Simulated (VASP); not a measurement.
# WSe2 (R3m) in VASP: single point with HSE06

Aim: the single point of WSe2 with HSE06.

Program: VASP 6.6.1. These are calculated values, not measurements. Logs are shortened: lines on timing, memory, paths and dates and some standing lists are left out, and cuts for length are marked.

### 1 The cell of the first run

The structure is trigonal, space group R3m (No. 160). The conventional cell has a = 3.302 Å, b = 3.302 Å, c = 19.739 Å, α = 90.00°, β = 90.00°, γ = 120.00°. Within 3.4 Å of W (site symmetry 3m) lie 6 Se at 2.53 Å and 6 W at 3.30 Å. Within 3.4 Å of Se (site symmetry 3m) lie 3 W at 2.53 Å and 7 Se at 3.30 to 3.33 Å. Within 3.4 Å of Se (site symmetry 3m) lie 3 W at 2.53 Å and 7 Se at 3.30 to 3.33 Å.

### 2 Single point, HSE06

POSCAR reads:

```
WSe2
1.0
    1.6510739566      0.9532479933      6.5796479446
   -1.6510739566      0.9532479933      6.5796479446
    0.0000000000     -1.9064959866      6.5796479446
W Se
1 2
Direct
   -0.0000183143     -0.0000183143     -0.0000183143
    0.4176504316      0.4176504316      0.4176504316
    0.2490345494      0.2490345494      0.2490345494
```

INCAR.step1 reads:

```
PREC = Accurate
ENCUT = 450
EDIFF = 1E-5
ISMEAR = 0
SIGMA = 0.01
LREAL = False
LASPH = True
NELM = 120
ALGO = Normal
ISIF = 2
LWAVE = True
LCHARG = False
GGA = PE
NBANDS = 20
GGA_COMPAT = False
KPAR = 8
```

INCAR.step2 reads:

```
PREC = Accurate
ENCUT = 450
EDIFF = 1E-6
ISMEAR = 0
SIGMA = 0.01
LREAL = False
LASPH = True
NELM = 120
ALGO = Normal
ISIF = 2
LWAVE = False
LCHARG = False
GGA = PE
LHFCALC = True
HFSCREEN = 0.2079
PRECFOCK = Normal
ISTART = 1
NBANDS = 20
GGA_COMPAT = False
KPAR = 8
```

KPOINTS reads:

```
regular mesh
0
Gamma
  4 4 4
```

Potentials or basis: VASP PAW PBE potentials, release 64 (W_sv, Se).

Command:

```bash
$ cat potpaw_PBE.64/W_sv/POTCAR potpaw_PBE.64/Se/POTCAR > POTCAR
$ cp INCAR.step1 INCAR
$ mpirun -np 8 vasp_std > vasp.out
$ cp INCAR.step2 INCAR
$ mpirun -np 8 vasp_std > vasp.out
```

OUTCAR:

```text
PREC = Accurate
   ENCUT = 450
   EDIFF = 1E-6
   ISMEAR = 0
   LREAL = False
   LASPH = True
   NELM = 120
   ISIF = 2
   GGA = PE
   LHFCALC = True
   HFSCREEN = 0.2079
   PRECFOCK = Normal
   ISTART = 1

 ion  position               nearest neighbor table
   1  1.000  1.000  1.000-   3 2.53   3 2.53   3 2.53   2 2.53   2 2.53   2 2.53
   2  0.418  0.418  0.418-   1 2.53   1 2.53   1 2.53
   3  0.249  0.249  0.249-   1 2.53   1 2.53   1 2.53

  LATTYP: Found a trigonal (rhomboedric) cell.
 ALAT       =     6.8502915282
 COS(alpha) =     0.8838163700

  Lattice vectors:

 A1 = (   1.6510739566,   0.9532479933,   6.5796479446)
 A2 = (  -1.6510739566,   0.9532479933,   6.5796479446)
 A3 = (   0.0000000000,  -1.9064959866,   6.5796479446)

Analysis of symmetry for initial positions (statically):
=====================================================================
 Subroutine PRICEL returns:
 Original cell was already a primitive cell.

 Routine SETGRP: Setting up the symmetry group for a
 trigonal (rhombohedral) supercell.

 Subroutine GETGRP returns: Found  6 space group operations
 (whereof  6 operations were pure point group operations)
 out of a pool of 12 trial point group operations.

The static configuration has the point symmetry C_3v.

Analysis of symmetry for dynamics (positions and initial velocities):
=====================================================================
 Subroutine PRICEL returns:
 Original cell was already a primitive cell.

 Routine SETGRP: Setting up the symmetry group for a
 trigonal (rhombohedral) supercell.

 Subroutine GETGRP returns: Found  6 space group operations
 (whereof  6 operations were pure point group operations)
 out of a pool of 12 trial point group operations.

The dynamic configuration has the point symmetry C_3v.

 Subroutine INISYM returns: Found  6 space group operations
 (whereof  6 operations are pure point group operations),
 and found     1 'primitive' translations

----------------------------------------------------------------------------------------

                                     Primitive cell

  volume of cell :      62.1336

  direct lattice vectors                    reciprocal lattice vectors
     1.651073957  0.953247993  6.579647945     0.302833194  0.174840826  0.050661272
    -1.651073957  0.953247993  6.579647945    -0.302833194  0.174840826  0.050661272
     0.000000000 -1.906495987  6.579647945     0.000000000 -0.349681652  0.050661272

  length of vectors
     6.850291528  6.850291528  6.850291528     0.353332453  0.353332453  0.353332453

  position of ions in fractional coordinates (direct lattice)
     0.999981686  0.999981686  0.999981686
     0.417650432  0.417650432  0.417650432
     0.249034549  0.249034549  0.249034549

  ion indices of the primitive-cell ions
   primitive index   ion index
                 1           1
                 2           2
                 3           3

----------------------------------------------------------------------------------------

 KPOINTS: regular mesh

Automatic generation of k-mesh.
 Grid dimensions read from file:
 generate k-points for:    4    4    4

 Generating k-lattice:

  Cartesian coordinates                     Fractional coordinates (reciprocal lattice)
     0.075708299  0.043710207  0.012665318     0.250000000 -0.000000000  0.000000000
    -0.075708299  0.043710207  0.012665318    -0.000000000  0.250000000  0.000000000
     0.000000000 -0.087420413  0.012665318     0.000000000  0.000000000  0.250000000

  Length of vectors
     0.088333113  0.088333113  0.088333113

  Shift w.r.t. Gamma in fractional coordinates (k-lattice)
     0.000000000  0.000000000  0.000000000

 Subroutine IBZKPT returns following result:
 ===========================================

 Found     13 irreducible k-points:

 Following reciprocal coordinates:
            Coordinates               Weight
  0.000000  0.000000  0.000000      1.000000
  0.250000  0.000000 -0.000000      6.000000
  0.500000  0.000000 -0.000000      3.000000
  0.250000  0.250000 -0.000000      6.000000
  0.500000  0.250000  0.000000     12.000000
 -0.250000  0.250000  0.000000      6.000000
  0.500000  0.500000 -0.000000      3.000000
  0.250000  0.250000  0.250000      2.000000
  0.500000  0.250000  0.250000      6.000000
 -0.250000  0.250000  0.250000      6.000000
  0.500000  0.500000  0.250000      6.000000
 -0.250000  0.500000  0.250000      6.000000
  0.500000  0.500000  0.500000      1.000000
   k-points           NKPTS =     13   k-points in BZ     NKDIM =     64   number of bands    NBANDS=     20
   number of dos      NEDOS =    301   number of ions     NIONS =      3
   total plane-waves  NPLWV = 110592
   dimension x,y,z NGX =    48 NGY =   48 NGZ =   48
   dimension x,y,z NGXF=    96 NGYF=   96 NGZF=   96
   ions per type =               1   2
   NGX,Y,Z   is equivalent  to a cutoff of  11.65, 11.65, 11.65 a.u.
   NGXF,Y,Z  is equivalent  to a cutoff of  23.30, 23.30, 23.30 a.u.
 SYSTEM =  unknown system
   PREC   = accura    normal or accurate (medium, high low for compatibility)
   ISTART =      1    job   : 0-new  1-cont  2-samecut
   ICHARG =      0    charge: 1-file 2-atom 10-const
   ISPIN  =      1    spin polarized calculation?
   LNONCOLLINEAR =      F non collinear calculations
   LSORBIT =      F    spin-orbit coupling
   LASPH  =      T    aspherical Exc in radial PAW
   ENCUT  =  450.0 eV  33.07 Ry    5.75 a.u.  11.85 11.85 11.85*2*pi/ulx,y,z
   NELM   =    120;   NELMIN=  2; NELMDL=  0     # of ELM steps
   EDIFF  = 0.1E-05   stopping-criterion for ELM
   LREAL  =      F    real-space projection
   EDIFFG = 0.1E-04   stopping-criterion for IOM
   NSW    =      0    number of steps for IOM
   IBRION =     -1    ionic relax: 0-MD 1-quasi-New 2-CG
   NFREE  =      0    steps in history (QN), initial steepest desc. (CG)
   ISIF   =      2    stress and relaxation
   ISYM   =      3    0-nonsym 1-usesym 2-fastsym
   POTIM  = 0.5000    time-step for ionic-motion
   TEBEG  =    0.0;   TEEND  =   0.0 temperature during run
   PSTRESS=    0.0 pullay stress
   NELECT =      26.0000    total number of electrons
   NUPDOWN=      -1.0000    fix difference up-down
   EMIN   =  10.00;   EMAX   =-10.00  energy-range for DOS
   EFERMI =   0.00;   METHOD = LEGACY
   ISMEAR =     0;   SIGMA  =   0.01  broadening in eV -4-tet -1-fermi 0-gaus
   EFERMI_NEDOS =   21; number of points for ismear=-14 and -15
   IALGO  =     38    algorithm
   IMIX   =      1    mixing-type and parameters
     AMIX     =   0.40;   BMIX     =  1.00
     AMIX_MAG =   1.60;   BMIX_MAG =  1.00
  volume/ion in A,a.u.               =      20.71       139.77
  Fermi-wavevector in a.u.,A,eV,Ry     =   1.224495  2.313961 20.400427  1.499389
  Thomas-Fermi vector in A             =   2.359568
   LORBIT       =      0    0 simple, 1 ext, 2 COOP (PROOUT), +10 PAW based schemes
   GGA     = PE    functional components
   LHFCALC =     T    Hartree Fock is set to
   PRECFOCK=normal    Normal, Fast or Accurate (Low or Medium for compatibility)
   ENCUT4O =  -1.0   cutoff for four orbital integrals eV
   NKREDX  =     1    reduce k-point grid by
   NKREDY  =     1    reduce k-point grid by
   NKREDZ  =     1    reduce k-point grid by
   AEXX    =    0.2500 exact exchange contribution
   HFSCREEN=    0.2079 screening length (either q_TF or 0.3 A-1)
   HFSCREENC=   0.2079 screening length for correlation (either q_TF or 0.3 A-1)
   ENCUTFOCK=  -1.0 apply spherical cutoff to Coloumb kernel
   IVDW    =     0    specifies the selected vdW correction
   LEPSILON=     F    determine dielectric tensor
   LRPA    =     F    only Hartree local field effects (RPA)
 non-spin polarized calculation
 Gauss-broadening in eV      SIGMA  =   0.01
  energy-cutoff  :      450.00
  volume of cell :       62.13
 maximum number of plane-waves:      1367
  NGX = 36; NGY = 36; NGZ = 36

 number of electron      26.0000002 magnetization

 Free energy of the ion-electron system (eV)
  ---------------------------------------------------
  ext. energy  EPLUGINS =         0.00000000
  ---------------------------------------------------
  free energy    TOTEN  =       -25.81013186 eV

  energy without entropy =      -25.81013186  energy(sigma->0) =      -25.81013186

 E-fermi :   5.9364     XC(G=0):  -8.7551

 val. band max:        5.6790932618   @ k =   0.5000   0.5000   0.5000
 cond. band min:       7.5831503639   @ k =   0.2500   0.0000  -0.0000
 fundamental gap:      1.9040571021
 Fermi energy:         5.9364240937

 k-point     1 :       0.0000    0.0000    0.0000
  band No.  band energies     occupation
      1     -72.7154      2.00000
      2     -35.4938      2.00000
      3     -35.3470      2.00000
      4     -35.3470      2.00000
      5     -11.1294      2.00000
      6      -9.3945      2.00000
[... 12 lines left out ...]
     19      14.2286      0.00000
     20      14.5557      0.00000

 k-point     2 :       0.2500    0.0000   -0.0000
  band No.  band energies     occupation
      1     -72.7087      2.00000
      2     -35.4937      2.00000
      3     -35.4677      2.00000
      4     -35.3820      2.00000
      5     -10.1711      2.00000
      6      -8.9976      2.00000
[... 12 lines left out ...]
     19      14.4507      0.00000
     20      15.0676      0.00000

 k-point     3 :       0.5000    0.0000   -0.0000
  band No.  band energies     occupation
      1     -72.7019      2.00000
      2     -35.6381      2.00000
      3     -35.4406      2.00000
      4     -35.4172      2.00000
      5      -8.8655      2.00000
      6      -8.5028      2.00000
[... 12 lines left out ...]
     19      12.7639      0.00000
     20      13.4610      0.00000

 k-point     4 :       0.2500    0.2500   -0.0000
  band No.  band energies     occupation
      1     -72.7087      2.00000
      2     -35.4937      2.00000
      3     -35.4677      2.00000
      4     -35.3819      2.00000
      5     -10.1379      2.00000
      6      -9.0494      2.00000
[... 176 lines left out ...]
 k-point    12 :      -0.2500    0.5000    0.2500
  band No.  band energies     occupation
      1     -72.7019      2.00000
      2     -35.5833      2.00000
      3     -35.4716      2.00000
      4     -35.4411      2.00000
      5      -8.8020      2.00000
      6      -8.6135      2.00000
[... 12 lines left out ...]
     19      13.2787      0.00000
     20      15.3182      0.00000

 k-point    13 :       0.5000    0.5000    0.5000
  band No.  band energies     occupation
      1     -72.7154      2.00000
      2     -35.4938      2.00000
      3     -35.3469      2.00000
      4     -35.3469      2.00000
      5     -10.9098      2.00000
      6      -9.7738      2.00000
[... 12 lines left out ...]
     19      14.6107      0.00000
     20      16.0648      0.00000

------------------------ aborting loop because EDIFF is reached ----------------------------------------

  FORCE on cell =-STRESS in cart. coord.  units (eV):
  Direction    XX          YY          ZZ          XY          YZ          ZX
  --------------------------------------------------------------------------------------
  -------------------------------------------------------------------------------------
  Total       -0.6871699     -0.6871699     -0.3790191      0.0000000      0.0000000      0.0000000
  in kB      -17.7193730    -17.7193730     -9.7733916      0.0000000      0.0000000      0.0000000
  external PRESSURE =     -15.0707125 kB  Pullay stress =       0.0000000 kB

 VOLUME and BASIS-vectors are now :
 -----------------------------------------------------------------------------
  energy-cutoff  :      450.00
  volume of cell :       62.13
      direct lattice vectors                 reciprocal lattice vectors
     1.651073957  0.953247993  6.579647945     0.302833194  0.174840826  0.050661272
    -1.651073957  0.953247993  6.579647945    -0.302833194  0.174840826  0.050661272
     0.000000000 -1.906495987  6.579647945     0.000000000 -0.349681652  0.050661272

 POSITION                                       TOTAL-FORCE (eV/Angst)
 -----------------------------------------------------------------------------------
      0.00000      0.00000     19.73858         0.000000      0.000000     -0.000813
      0.00000      0.00000      8.24398        -0.000000      0.000000     -0.341073
      0.00000      0.00000      4.91568        -0.000000      0.000000      0.341887
 -----------------------------------------------------------------------------------
    total drift:                               -0.000019      0.000022     -0.000127

  FREE ENERGIE OF THE ION-ELECTRON SYSTEM (eV)
  ---------------------------------------------------
  free  energy   TOTEN  =       -25.8101318587 eV

  energy  without entropy=      -25.8101318587  energy(sigma->0) =      -25.81013186
```

It took 23 min on 8 MPI ranks of Intel Xeon Platinum 8375C at 2.90GHz (Ice Lake), shared host; peak memory 0.43 GiB.

What came out:

```
Free energy            : -25.8101 eV
Pressure               : -1.5 GPa
Largest force          : 0.342 eV/Å
Band gap on the k mesh : 1.90 eV (least direct gap 2.80 eV)
```

Forces in eV/Å, atoms in the order of the input:
```
W    0.000  0.000 -0.001
Se   0.000  0.000 -0.341
Se   0.000  0.000  0.342
```

Stress tensor (GPa, compression positive):
```
-1.77  0.00  0.00
 0.00 -1.77  0.00
 0.00  0.00 -0.98
```

Caveat: the k points lie up to 0.56 Å⁻¹ apart; the PAW data sets were made with another functional, which shifts forces and pressure a little; spin-orbit coupling is left out, which moves the levels of the heavy elements.
